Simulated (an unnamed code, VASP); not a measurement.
Two plane-wave programs on EuS3

```
CELL_PARAMETERS angstrom
5.78472 0.00000 0.00000
-2.89236 5.00971 0.00000
0.00000 0.00000 5.52273
ATOMIC_POSITIONS crystal
Eu 0.33333 0.66667 0.75000
Eu 0.66667 0.33333 0.25000
S 0.17843 0.35686 0.25000
S 0.64314 0.82157 0.25000
S 0.17843 0.82157 0.25000
S 0.82157 0.64314 0.75000
S 0.35686 0.17843 0.75000
S 0.82157 0.17843 0.75000
```

Change from the starting cell: species swapped into the Tl3Bi type (P6_3/mmc, No. 194).

Alike in both runs: functional PBE; k mesh 3 × 3 × 4; occupations gaussian, width 0.1 eV; collinear spin.

The unnamed code relaxed the structure, and its values are those at the end. VASP's run is a single point on that final structure, the one shown.

|  | VASP | unnamed code |
| --- | --- | --- |
| version | VASP 6.6.1 | unnamed code |
| potentials or method | VASP PAW PBE potentials, release 64 (Eu, S) | scalar-relativistic, plane waves, PAW |
| plane-wave cutoff (eV) | 520 | 420 |
| valence electrons in the cell | 70 | 70 |

```tsv
	VASP	unnamed code	unnamed code less VASP
gap on the k mesh at the Fermi level (eV)	none	none	-
pressure (GPa)	-0.1	-0.1	+0.10
rms of the force components (eV/Å)	0.016	0.009	-0.0072
net moment per atom (μB)	1.37	1.37	+0.003
size of the moment on the site where the two differ most (μB)	6.27	6.40	+0.133
```

Site moments also hang on the region over which each program counts them. A gap of «none» marks a metal or a gap that the smearing closes. The functional is the same, so the differences come from potentials, cutoffs and numerics.

The k mesh is coarse, so the values compare programs but aren't converged. Neither program's run includes spin-orbit coupling.

How long it took:

- unnamed code: 123 s of wall time on 1 thread of an Intel Xeon Platinum 8375C (Ice Lake), started by `dft run input.yaml --threads 1 --pin off --max-ram 2560MiB --backend cpu --events-out ev --progress --plain --runs-dir out`.

Each run was timed once on a host shared with other jobs, which can slow it. The unnamed code's time covers its whole relaxation, of 9 steps. The unnamed code was a development build.
